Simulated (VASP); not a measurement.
# ZnCd2Se2 in VASP: single point with PBE

Aim: the single point of ZnCd2Se2 with PBE.

All numbers are computed with VASP 6.6.1; they aren't measurements. Logs are shortened: lines on timing, memory, paths and dates and some standing lists are left out, and cuts for length are marked.

### 1 The cell of the first run

The cell holds a slab with vacuum, 5 atoms: a = 4.150 Å, b = 4.150 Å, c = 23.962 Å, α = 90.00°, β = 90.00°, γ = 90.00°.

### 2 Single point, PBE

The input, INCAR:

```
PREC = Accurate
ENCUT = 400
EDIFF = 1E-6
ISMEAR = 0
SIGMA = 0.05
LREAL = F
LASPH = T
NELM = 120
ALGO = Normal
ISIF = 2
LWAVE = F
LCHARG = T
LDIPOL = T
IDIPOL = 3
DIPOL = 0.5 0.5 0.504
GGA = PE
LELF = T
LVHAR = T
LVACPOTAV = T
NBANDS = 32
GGA_COMPAT = F
NELMDL = -8
```

The input, KPOINTS:

```
Automatic mesh
0
Gamma
  6 6 1
```

The input, POSCAR:

```
ZnCd2Se2
1.0
    4.1504522600      0.0000000000      0.0000000000
    0.0000000000      4.1504522600      0.0000000000
    0.0000000000      0.0000000000     23.9619721003
Cd Se Zn
2 2 1
Direct
    0.0000000000      0.0000000000      0.3755951289
    0.0000000000      0.0000000000      0.6357492263
    0.5000000000      0.0000000000      0.4437497395
    0.0000000000      0.5000000000      0.5611775000
    0.5000000000      0.5000000000      0.5040482426
```

Potentials or basis: VASP PAW PBE potentials, release 64 (Cd, Se, Zn).

Run with:

```console
$ cat potpaw_PBE.64/Cd/POTCAR potpaw_PBE.64/Se/POTCAR potpaw_PBE.64/Zn/POTCAR > POTCAR
$ mpirun -np 1 vasp_std > vasp.out
```

OUTCAR:

```text
PREC = Accurate
   ENCUT = 400
   EDIFF = 1E-6
   ISMEAR = 0
   LREAL = F
   LASPH = T
   NELM = 120
   ISIF = 2
   GGA = PE
   NELMDL = -8

 ion  position               nearest neighbor table
   1  0.000  0.000  0.376-   3 2.64   3 2.64
   2  0.000  0.000  0.636-   4 2.74   4 2.74
   3  0.500  0.000  0.444-   5 2.53   5 2.53   1 2.64   1 2.64
   4  0.000  0.500  0.561-   5 2.49   5 2.49   2 2.74   2 2.74
   5  0.500  0.500  0.504-   4 2.49   4 2.49   3 2.53   3 2.53

  LATTYP: Found a simple tetragonal cell.
 ALAT       =     4.1504522600
 C/A-ratio  =     5.7733400119

  Lattice vectors:

 A1 = (   4.1504522600,   0.0000000000,   0.0000000000)
 A2 = (   0.0000000000,   4.1504522600,   0.0000000000)
 A3 = (   0.0000000000,   0.0000000000,  23.9619721003)

Analysis of symmetry for initial positions (statically):
=====================================================================
 Subroutine PRICEL returns:
 Original cell was already a primitive cell.

 Routine SETGRP: Setting up the symmetry group for a
 simple tetragonal supercell.

 Subroutine GETGRP returns: Found  4 space group operations
 (whereof  4 operations were pure point group operations)
 out of a pool of 16 trial point group operations.

The static configuration has the point symmetry C_2v.

Analysis of symmetry for dynamics (positions and initial velocities):
=====================================================================
 Subroutine PRICEL returns:
 Original cell was already a primitive cell.

 Routine SETGRP: Setting up the symmetry group for a
 simple tetragonal supercell.

 Subroutine GETGRP returns: Found  4 space group operations
 (whereof  4 operations were pure point group operations)
 out of a pool of 16 trial point group operations.

The dynamic configuration has the point symmetry C_2v.

 Subroutine INISYM returns: Found  4 space group operations
 (whereof  4 operations are pure point group operations),
 and found     1 'primitive' translations

----------------------------------------------------------------------------------------

                                     Primitive cell

  volume of cell :     412.7750

  direct lattice vectors                    reciprocal lattice vectors
[... 86 lines left out ...]
   EDIFFG = 0.1E-04   stopping-criterion for IOM
   NSW    =      0    number of steps for IOM
   IBRION =     -1    ionic relax: 0-MD 1-quasi-New 2-CG
   NFREE  =      0    steps in history (QN), initial steepest desc. (CG)
   ISIF   =      2    stress and relaxation
   ISYM   =      2    0-nonsym 1-usesym 2-fastsym
   POTIM  = 0.5000    time-step for ionic-motion
   TEBEG  =    0.0;   TEEND  =   0.0 temperature during run
   PSTRESS=    0.0 pullay stress
   NELECT =      48.0000    total number of electrons
   NUPDOWN=      -1.0000    fix difference up-down
   EMIN   =  10.00;   EMAX   =-10.00  energy-range for DOS
   EFERMI =   0.00;   METHOD = LEGACY
   ISMEAR =     0;   SIGMA  =   0.05  broadening in eV -4-tet -1-fermi 0-gaus
   EFERMI_NEDOS =   21; number of points for ismear=-14 and -15
   IALGO  =     38    algorithm
   IMIX   =      4    mixing-type and parameters
     AMIX     =   0.40;   BMIX     =  1.00
     AMIX_MAG =   1.60;   BMIX_MAG =  1.00
  volume/ion in A,a.u.               =      82.56       557.11
  Fermi-wavevector in a.u.,A,eV,Ry     =   0.799069  1.510021  8.687466  0.638511
  Thomas-Fermi vector in A             =   1.906101
   LORBIT       =      0    0 simple, 1 ext, 2 COOP (PROOUT), +10 PAW based schemes
   GGA     = PE    functional components
   LHFCALC =     F    Hartree Fock is set to
   AEXX    =    0.0000 exact exchange contribution
   IVDW    =     0    specifies the selected vdW correction
   LEPSILON=     F    determine dielectric tensor
   LRPA    =     F    only Hartree local field effects (RPA)
 non-spin polarized calculation
 Gauss-broadening in eV      SIGMA  =   0.05
  energy-cutoff  :      400.00
  volume of cell :      412.78
 maximum number of plane-waves:      7580
   NGX = 13   NGY = 13   NGZ = 79

 dipolmoment           0.000000      0.000000     -0.010090 electrons x Angstroem

 number of electron      47.9999986 magnetization

 dipolmoment           0.000000      0.000000      0.014385 electrons x Angstroem

 Free energy of the ion-electron system (eV)
  ---------------------------------------------------
  ext. energy  EPLUGINS =         0.00000000
  ---------------------------------------------------
  free energy    TOTEN  =        -9.82434550 eV

  energy without entropy =       -9.82089007  energy(sigma->0) =       -9.82261779

 E-fermi :  -2.2236     XC(G=0):  -3.6846

 val. band max:       -2.2336437001   @ k =   0.3333   0.0000   0.0000
 cond. band min:      -2.1676123088   @ k =   0.0000   0.0000   0.0000
 fundamental gap:      0.0660313912
 Fermi energy:        -2.2235671487

 k-point     1 :       0.0000    0.0000    0.0000
  band No.  band energies     occupation
      1     -15.8071      2.00000
      2     -15.2838      2.00000
      3     -10.9872      2.00000
      4     -10.9192      2.00000
      5     -10.8130      2.00000
      6     -10.7856      2.00000
[... 549 lines left out ...]
     31       3.2040      0.00000
     32       3.3225      0.00000

------------------------ aborting loop because EDIFF is reached ----------------------------------------

  FORCE on cell =-STRESS in cart. coord.  units (eV):
  Direction    XX          YY          ZZ          XY          YZ          ZX
  --------------------------------------------------------------------------------------
  -------------------------------------------------------------------------------------
  Total        0.2521554     -0.5308032      0.3820784      0.0000000      0.0000000      0.0000000
  in kB        0.9787356     -2.0603012      1.4830289      0.0000000      0.0000000      0.0000000
  external PRESSURE =       0.1338211 kB  Pullay stress =       0.0000000 kB

 VOLUME and BASIS-vectors are now :
 -----------------------------------------------------------------------------
  energy-cutoff  :      400.00
  volume of cell :      412.78
      direct lattice vectors                 reciprocal lattice vectors
     4.150452260  0.000000000  0.000000000     0.240937598  0.000000000  0.000000000
     0.000000000  4.150452260  0.000000000     0.000000000  0.240937598  0.000000000
     0.000000000  0.000000000 23.961972100     0.000000000  0.000000000  0.041732792

 POSITION                                       TOTAL-FORCE (eV/Angst)
 -----------------------------------------------------------------------------------
      0.00000      0.00000      9.00000         0.000000      0.000000     -0.331727
      0.00000      0.00000     15.23381         0.000000      0.000000      0.041381
      2.07523      0.00000     10.63312         0.000000      0.000000      0.311716
      0.00000      2.07523     13.44692         0.000000      0.000000      0.013513
      2.07523      2.07523     12.07799         0.000000      0.000000     -0.034882
 -----------------------------------------------------------------------------------
    total drift:                                0.000000      0.000000     -0.000668

  FREE ENERGIE OF THE ION-ELECTRON SYSTEM (eV)
  ---------------------------------------------------
  free  energy   TOTEN  =        -9.8243455002 eV

  energy  without entropy=       -9.8208900709  energy(sigma->0) =       -9.82261779

 vacuum level on the upper side and lower side of the slab         2.091         1.940
```

stdout:

```text
POSCAR found type information on POSCAR CdSeZn
 POSCAR found :  3 types and       5 ions
 scaLAPACK will be used
 LDA part: xc-table for (Slater+PW92), standard interpolation
 POSCAR, INCAR and KPOINTS ok, starting setup
 FFT: planning ... GRIDC
 FFT: planning ... GRID_SOFT
 FFT: planning ... GRID
 WAVECAR not read
 entering main loop
 -----------------------------------------------------------------------------
|                                                                             |
|           W    W    AA    RRRRR   N    N  II  N    N   GGGG   !!!           |
|           W    W   A  A   R    R  NN   N  II  NN   N  G    G  !!!           |
|           W    W  A    A  R    R  N N  N  II  N N  N  G       !!!           |
|           W WW W  AAAAAA  RRRRR   N  N N  II  N  N N  G  GGG   !            |
|           WW  WW  A    A  R   R   N   NN  II  N   NN  G    G                |
|           W    W  A    A  R    R  N    N  II  N    N   GGGG   !!!           |
|                                                                             |
|     Did not find any points to average over, which means that no vacuum     |
|     field-free region was found. Please increase the size of  your cell     |
|     in the dimension of the dipole correction to obtain accurate            |
|     workfunction values.                                                    |
|                                                                             |
 -----------------------------------------------------------------------------
```

It took 7.4 min on 1 thread of Intel Xeon 8259CL, shared host; peak memory 0.4 GiB.

Results:

| Property | Result |
| --- | --- |
| Free energy | -9.8243 eV |
| Largest force | 0.332 eV/Å |
| Band gap on the k mesh | zero (bands 24 and 25 overlap by 0.63 eV) |

Forces on the atoms (eV/Å):
```
Cd   0.000  0.000 -0.332
Cd   0.000  0.000  0.041
Se   0.000  0.000  0.312
Se   0.000  0.000  0.014
Zn   0.000  0.000 -0.035
```

The gap in the log of VASP goes by the Fermi energy; the results here count the filled bands.